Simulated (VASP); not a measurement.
Wanted: the native input for a VASP 6.6.1 run.

```yaml
Task: single point
Functional: PBE
Potentials_or_basis: VASP PAW PBE potentials, release 64 (Ge_d, Cl)
Cutoff: 520 eV
k_mesh: 7 × 5 × 1
Occupations: gaussian, width 0.1 eV
Spin: no spin polarisation
Dipole_correction: yes
Further_INCAR_settings: ALGO = Normal; EDIFF = 1e-06; NBANDS = 54
```

The structure of Ge6Cl lies in POSCAR:

```
Ge6Cl
1.0
    4.0740542216      0.0000000000      0.0000000000
    0.0000000000      5.7615827340      0.0000000000
    0.0000000000      0.0000000000     19.5242196567
Ge Cl
6 1
Direct
    0.5000000000      0.0000000000      0.2048737450
    0.0000000000      0.2500000000      0.2048737450
    0.0000000000      0.5005156580      0.3087424243
    0.5000000000      0.7494843420      0.3087424243
    0.5000000000      0.0069199668      0.4109879830
    0.0000000000      0.2430800332      0.4109879830
    0.6666666667      0.0069199668      0.5248299791
```

The input as run:

INCAR

```
PREC = Accurate ; ENCUT = 520
EDIFF = 1E-6 ; ISMEAR = 0
SIGMA = 0.1 ; LREAL = F
LASPH = T ; NELM = 100
ALGO = Normal ; ISIF = 2
LWAVE = F ; LCHARG = T
LDIPOL = T ; IDIPOL = 3
DIPOL = 0.5 0.5 0.339 ; GGA = PE
LELF = T ; LVHAR = T
LVACPOTAV = T ; NBANDS = 54
```

KPOINTS

```
Automatic mesh
0
Gamma
  7 5 1
```

Potentials or basis: VASP PAW PBE potentials, release 64 (Ge_d, Cl).

Run with:

```sh
$ cat potpaw_PBE.64/Ge_d/POTCAR potpaw_PBE.64/Cl/POTCAR > POTCAR
$ mpirun -np 1 vasp_std > vasp.out
```

It gave:

```json
{
  "Largest force": "0.791 eV/Å",
  "Band gap on the k mesh": "zero (an odd number of electrons rules out a gap without spin polarisation)"
}
```

Caveat: an odd number of electrons without spin polarisation forces a metal; a magnetic or distorted state may lie lower.

Run time: 11 min on 1 thread of Intel(R) Xeon(R) 6975P-C (Granite Rapids), on a shared host, peak memory 0.7 GiB.
